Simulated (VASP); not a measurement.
# HfN (Immm) in VASP: a series of runs

The runs below take HfN through single point, with PBEsol.

All numbers are computed with VASP 6.6.1; they aren't measurements. Logs are shortened: lines on timing, memory, paths and dates and some standing lists are left out, and cuts for length are marked.

## Step 1: The cell of the first run

It takes space group Immm (No. 71, orthorhombic). Conventional cell: a = 3.159 Å, b = 3.207 Å, c = 4.502 Å, α = 90.00°, β = 90.00°, γ = 90.00°. Within 3.0 Å of Hf (site symmetry mmm) lie 6 N at 2.25 Å. Within 3.0 Å of N (site symmetry mmm) lie 6 Hf at 2.25 Å.

## Step 2: Single point, PBEsol (strain +0.0150 x Voigt [0, 0, 0, 1, 0, 0])

Contents of INCAR:

```
SYSTEM = HfN
PREC = Accurate ; ENCUT = 520
EDIFF = 1E-6 ; ISMEAR = 0
SIGMA = 0.15 ; LREAL = .FALSE.
LASPH = .TRUE. ; NELM = 80
ALGO = Normal ; ISIF = 2
LWAVE = .FALSE. ; LCHARG = .TRUE.
GGA = PS ; LELF = .TRUE.
LVHAR = .TRUE. ; NBANDS = 14
```

Contents of KPOINTS:

```
Automatic mesh
0
G
  22 22 22
  0 0 0
```

Contents of POSCAR:

```
HfN
1.0
    0.0000000000      2.2676565759      2.2676565759
    2.2507757577      0.0168808182      2.2507757577
    2.2507757577      2.2507757577      0.0168808182
Hf N
1 1
Direct
    0.0000000000      0.0000000000      0.0000000000
    0.5000000000      0.5000000000      0.5000000000
```

Potentials or basis: VASP PAW PBE potentials, release 64 (Hf_pv, N).

Run with:

```bash
$ cat potpaw_PBE.64/Hf_pv/POTCAR potpaw_PBE.64/N/POTCAR > POTCAR
$ mpirun -np 1 vasp_std > vasp.out
```

OUTCAR:

```text
SYSTEM = HfN
   PREC = Accurate
   ENCUT = 520
   EDIFF = 1E-6
   ISMEAR = 0
   LREAL = .FALSE.
   LASPH = .TRUE.
   NELM = 80
   ISIF = 2
   GGA = PS

 ion  position               nearest neighbor table
   1  0.000  0.000  0.000-   2 2.25   2 2.25   2 2.25   2 2.25   2 2.25   2 2.25
   2  0.500  0.500  0.500-   1 2.25   1 2.25   1 2.25   1 2.25   1 2.25   1 2.25

  LATTYP: Found a body centered orthorhombic cell.
 ALAT       =     3.1592045204
 B/A-ratio  =     1.0151133501
 C/A-ratio  =     1.4249003147

  Lattice vectors:

 A1 = (  -2.2507757577,   2.2507757577,   0.0168808182)
 A2 = (  -2.2507757577,  -2.2507757577,  -0.0168808182)
 A3 = (   2.2507757577,   0.0168808182,   2.2507757577)

Analysis of symmetry for initial positions (statically):
=====================================================================
 Subroutine PRICEL returns:
 Original cell was already a primitive cell.

 Routine SETGRP: Setting up the symmetry group for a
 body centered orthorhombic supercell.

 Subroutine GETGRP returns: Found  8 space group operations
 (whereof  8 operations were pure point group operations)
 out of a pool of  8 trial point group operations.

The static configuration has the point symmetry D_2h.

Analysis of symmetry for dynamics (positions and initial velocities):
=====================================================================
 Subroutine PRICEL returns:
 Original cell was already a primitive cell.

 Routine SETGRP: Setting up the symmetry group for a
 body centered orthorhombic supercell.

 Subroutine GETGRP returns: Found  8 space group operations
 (whereof  8 operations were pure point group operations)
 out of a pool of  8 trial point group operations.

The dynamic configuration has the point symmetry D_2h.

 Subroutine INISYM returns: Found  8 space group operations
 (whereof  8 operations are pure point group operations),
 and found     1 'primitive' translations

----------------------------------------------------------------------------------------

                                     Primitive cell

  volume of cell :      22.8035

  direct lattice vectors                    reciprocal lattice vectors
     0.000000000  2.267656576  2.267656576    -0.222145631  0.220491941  0.220491941
     2.250775758  0.016880818  2.250775758     0.222145631 -0.223824313  0.223824313
     2.250775758  2.250775758  0.016880818     0.222145631  0.223824313 -0.223824313

  length of vectors
     3.206950684  3.183122364  3.183122364     0.382860384  0.386708323  0.386708323

  position of ions in fractional coordinates (direct lattice)
     0.000000000  0.000000000  0.000000000
     0.500000000  0.500000000  0.500000000

  ion indices of the primitive-cell ions
   primitive index   ion index
                 1           1
                 2           2

----------------------------------------------------------------------------------------

 KPOINTS: Automatic mesh

Automatic generation of k-mesh.
 Grid dimensions read from file:
 generate k-points for:   22   22   22

 Generating k-lattice:

  Cartesian coordinates                     Fractional coordinates (reciprocal lattice)
    -0.010097529  0.010022361  0.010022361     0.045454545  0.000000000  0.000000000
     0.010097529 -0.010173832  0.010173832     0.000000000  0.045454545 -0.000000000
     0.010097529  0.010173832 -0.010173832     0.000000000 -0.000000000  0.045454545

  Length of vectors
     0.017402745  0.017577651  0.017577651

  Shift w.r.t. Gamma in fractional coordinates (k-lattice)
     0.000000000  0.000000000  0.000000000

 Subroutine IBZKPT returns following result:
 ===========================================

 Found   1530 irreducible k-points:

 Following reciprocal coordinates:
            Coordinates               Weight
  0.000000  0.000000  0.000000      1.000000
  0.045455  0.000000 -0.000000      4.000000
  0.090909  0.000000 -0.000000      4.000000
  0.136364  0.000000  0.000000      4.000000
  0.181818 -0.000000 -0.000000      4.000000
  0.227273 -0.000000  0.000000      4.000000
[... 16 lines left out ...]
  0.454545  0.045455 -0.000000      8.000000
  0.500000  0.045455  0.000000      8.000000
 [... further k-points ...]
   k-points           NKPTS =   1530   k-points in BZ     NKDIM =   1530   number of bands    NBANDS=     14
   number of dos      NEDOS =    301   number of ions     NIONS =      2
   total plane-waves  NPLWV =  13824
   dimension x,y,z NGX =    24 NGY =   24 NGZ =   24
   dimension x,y,z NGXF=    48 NGYF=   48 NGZF=   48
   ions per type =               1   1
   NGX,Y,Z   is equivalent  to a cutoff of  12.44, 12.53, 12.53 a.u.
   NGXF,Y,Z  is equivalent  to a cutoff of  24.88, 25.07, 25.07 a.u.
 SYSTEM =  HfN
   PREC   = accura    normal or accurate (medium, high low for compatibility)
   ISTART =      0    job   : 0-new  1-cont  2-samecut
   ICHARG =      2    charge: 1-file 2-atom 10-const
   ISPIN  =      1    spin polarized calculation?
   LNONCOLLINEAR =      F non collinear calculations
   LSORBIT =      F    spin-orbit coupling
   LASPH  =      T    aspherical Exc in radial PAW
   ENCUT  =  520.0 eV  38.22 Ry    6.18 a.u.   5.96  5.92  5.92*2*pi/ulx,y,z
   NELM   =     80;   NELMIN=  2; NELMDL= -5     # of ELM steps
   EDIFF  = 0.1E-05   stopping-criterion for ELM
   LREAL  =      F    real-space projection
   EDIFFG = 0.1E-04   stopping-criterion for IOM
   NSW    =      0    number of steps for IOM
   IBRION =     -1    ionic relax: 0-MD 1-quasi-New 2-CG
   NFREE  =      0    steps in history (QN), initial steepest desc. (CG)
   ISIF   =      2    stress and relaxation
   ISYM   =      2    0-nonsym 1-usesym 2-fastsym
   POTIM  = 0.5000    time-step for ionic-motion
   TEBEG  =    0.0;   TEEND  =   0.0 temperature during run
   PSTRESS=    0.0 pullay stress
   NELECT =      15.0000    total number of electrons
   NUPDOWN=      -1.0000    fix difference up-down
   EMIN   =  10.00;   EMAX   =-10.00  energy-range for DOS
   EFERMI =   0.00;   METHOD = LEGACY
   ISMEAR =     0;   SIGMA  =   0.15  broadening in eV -4-tet -1-fermi 0-gaus
   EFERMI_NEDOS =   21; number of points for ismear=-14 and -15
   IALGO  =     38    algorithm
   IMIX   =      4    mixing-type and parameters
     AMIX     =   0.40;   BMIX     =  1.00
     AMIX_MAG =   1.60;   BMIX_MAG =  1.00
  volume/ion in A,a.u.               =      11.40        76.94
  Fermi-wavevector in a.u.,A,eV,Ry     =   1.423763  2.690523 27.580401  2.027102
  Thomas-Fermi vector in A             =   2.544326
   LORBIT       =      0    0 simple, 1 ext, 2 COOP (PROOUT), +10 PAW based schemes
   GGA     = PS    functional components
   LHFCALC =     F    Hartree Fock is set to
   AEXX    =    0.0000 exact exchange contribution
   IVDW    =     0    specifies the selected vdW correction
   LEPSILON=     F    determine dielectric tensor
   LRPA    =     F    only Hartree local field effects (RPA)
 non-spin polarized calculation
 Gauss-broadening in eV      SIGMA  =   0.15
  energy-cutoff  :      520.00
  volume of cell :       22.80
 maximum number of plane-waves:       628
   NGX = 11   NGY = 11   NGZ = 11

 number of electron      15.0000001 magnetization

 Free energy of the ion-electron system (eV)
  ---------------------------------------------------
  ext. energy  EPLUGINS =         0.00000000
  ---------------------------------------------------
  free energy    TOTEN  =       -22.99394782 eV

  energy without entropy =      -22.98742242  energy(sigma->0) =      -22.99068512

 E-fermi :   8.2950     XC(G=0): -12.9516

 val. band max:        8.2928589531   @ k =   0.3182  -0.1818   0.1364
 cond. band min:       8.2981318910   @ k =  -0.1364   0.0455  -0.0000
 fundamental gap:      0.0052729379
 Fermi energy:         8.2949935237

 k-point     1 :       0.0000    0.0000    0.0000
  band No.  band energies     occupation
      1     -22.7298      2.00000
      2     -22.7203      2.00000
      3     -22.7096      2.00000
      4      -9.2078      2.00000
      5       5.2600      2.00000
      6       5.2986      2.00000
      7       5.3410      2.00000
      8       7.8006      2.00000
      9       7.9089      1.99973
     10       8.0401      1.98374
     11      10.2210      0.00000
     12      10.2703      0.00000
     13      10.2706      0.00000
     14      17.8639      0.00000

 k-point     2 :       0.0455    0.0000   -0.0000
  band No.  band energies     occupation
      1     -22.7498      2.00000
      2     -22.7245      2.00000
      3     -22.7114      2.00000
      4      -9.1580      2.00000
      5       5.0367      2.00000
      6       5.1533      2.00000
      7       5.2101      2.00000
      8       7.8811      1.99990
      9       7.9884      1.99616
     10       8.1136      1.91270
     11      10.3733      0.00000
     12      10.4370      0.00000
     13      10.4375      0.00000
     14      18.0255      0.00000

 k-point     3 :       0.0909    0.0000   -0.0000
  band No.  band energies     occupation
      1     -22.8142      2.00000
      2     -22.7299      2.00000
      3     -22.7169      2.00000
      4      -9.0122      2.00000
      5       4.4636      2.00000
      6       4.8079      2.00000
      7       4.8745      2.00000
      8       8.0597      1.97348
      9       8.1827      1.71032
     10       8.3146      0.85348
     11      10.7933      0.00000
     12      10.8985      0.00000
     13      10.8986      0.00000
     14      18.4925      0.00000
[... 324 lines left out ...]
 k-point    23 :       0.4545    0.0455   -0.0000
  band No.  band energies     occupation
      1     -23.6836      2.00000
      2     -22.8109      2.00000
      3     -22.8073      2.00000
      4      -6.5393      2.00000
      5      -0.4417      2.00000
      6       2.1599      2.00000
      7       2.2563      2.00000
      8      10.8156      0.00000
      9      11.6770      0.00000
     10      11.9891      0.00000
     11      13.4357      0.00000
     12      16.6534      0.00000
     13      17.0819      0.00000
     14      20.2077      0.00000

 k-point    24 :       0.5000    0.0455    0.0000
  band No.  band energies     occupation
      1     -23.7138      2.00000
      2     -22.8153      2.00000
      3     -22.8087      2.00000
      4      -6.4203      2.00000
      5      -0.6071      2.00000
      6       2.0928      2.00000
      7       2.1892      2.00000
      8      11.4342      0.00000
      9      11.6748      0.00000
     10      12.0565      0.00000
     11      13.2385      0.00000
     12      17.1408      0.00000
     13      17.2432      0.00000
     14      20.1421      0.00000

 [... further k-points ...]

------------------------ aborting loop because EDIFF is reached ----------------------------------------

  FORCE on cell =-STRESS in cart. coord.  units (eV):
  Direction    XX          YY          ZZ          XY          YZ          ZX
  --------------------------------------------------------------------------------------
  -------------------------------------------------------------------------------------
  Total       -0.3090939     -0.3056356     -0.3056356     -0.0000000     -0.2700586      0.0000000
  in kB      -21.7169467    -21.4739689    -21.4739689     -0.0000000    -18.9743265      0.0000000
  external PRESSURE =     -21.5549615 kB  Pullay stress =       0.0000000 kB

 VOLUME and BASIS-vectors are now :
 -----------------------------------------------------------------------------
  energy-cutoff  :      520.00
  volume of cell :       22.80
      direct lattice vectors                 reciprocal lattice vectors
     0.000000000  2.267656576  2.267656576    -0.222145631  0.220491941  0.220491941
     2.250775758  0.016880818  2.250775758     0.222145631 -0.223824313  0.223824313
     2.250775758  2.250775758  0.016880818     0.222145631  0.223824313 -0.223824313

 POSITION                                       TOTAL-FORCE (eV/Angst)
 -----------------------------------------------------------------------------------
      0.00000      0.00000      0.00000         0.000000      0.000000      0.000000
      2.25078      2.26766      2.26766         0.000000     -0.000000     -0.000000
 -----------------------------------------------------------------------------------
    total drift:                                0.000000     -0.000000     -0.000000

  FREE ENERGIE OF THE ION-ELECTRON SYSTEM (eV)
  ---------------------------------------------------
  free  energy   TOTEN  =       -22.9939478217 eV

  energy  without entropy=      -22.9874224215  energy(sigma->0) =      -22.99068512
```

It took 3 min on 1 thread of Intel Xeon Platinum 8488C (Sapphire Rapids), shared host; peak memory 0.58 GiB.

What came out:

| Item | Value |
| --- | --- |
| Free energy | -22.9939 eV |
| Pressure | -2.2 GPa |
| Band gap on the k mesh | zero (an odd number of electrons rules out a gap without spin polarisation) |

Stress tensor (GPa, compression positive):
```
-2.17  0.00  0.00
 0.00 -2.15 -1.90
 0.00 -1.90 -2.15
```

Caveat: the cell differs from its parent crystal (strain +0.0150 x Voigt [0, 0, 0, 1, 0, 0]); the PAW data sets were made with another functional, which shifts forces and pressure a little; spin-orbit coupling is left out, which moves the levels of the heavy elements; an odd number of electrons without spin polarisation forces a metal; a magnetic or distorted state may lie lower.

[end of part 1 of 2]
